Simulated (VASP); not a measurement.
Set up this calculation in VASP 6.6.1, as the native input.

- Task: single point
- Functional: PBEsol
- Potentials or basis: VASP PAW PBE potentials, release 64 (Cr_pv)
- Cutoff: 520 eV
- k mesh: 24 × 24 × 24
- Occupations: gaussian, width 0.15 eV
- Spin: no spin polarisation
- Dipole correction: no
- Further INCAR settings: ALGO = Fast; EDIFF = 1e-06; NBANDS = 12

The structure of Cr lies in POSCAR:

```
Cr
1.0
   -1.3698525000      1.3698525000      1.5140475000
    1.3698525000     -1.3698525000      1.5140475000
    1.3698525000      1.3698525000     -1.5140475000
Cr
1
Direct
    0.0000000000      0.0000000000      0.0000000000
```

This cell differs from its parent crystal: strain -0.050 along x and y, +0.050 along z.

One way to write it, as run:

INCAR

```
ALGO = Fast ; EDIFF = 1E-6
ENCUT = 520 ; GGA = PS
ISIF = 2 ; ISMEAR = 0
LASPH = True ; LCHARG = False
LREAL = False ; LWAVE = False
NBANDS = 12 ; NELM = 80
PREC = Accurate ; SIGMA = 0.15
```

KPOINTS

```
k-points
0
Gamma
  24 24 24
```

Potentials or basis: VASP PAW PBE potentials, release 64 (Cr_pv).

The run is started by

```sh
$ cat potpaw_PBE.64/Cr_pv/POTCAR > POTCAR
$ mpirun -np 1 vasp_std > vasp.out
```

It gave:

| Quantity | Value |
| --- | --- |
| Pressure | -3.8 GPa |
| Band gap on the k mesh | zero (band 6 reaches 13.47 eV, above the bottom of band 7 at 10.33 eV) |

Caveat: the cell differs from its parent crystal (strain -0.050 along x and y, +0.050 along z); the PAW data sets were made with another functional, which shifts forces and pressure a little; the run has no spin polarisation.

Wall time 2.4 min on 1 thread of Intel(R) Xeon(R) Platinum 8375C CPU @ 2.90GHz (Ice Lake) (shared host), peak memory 0.24 GiB.
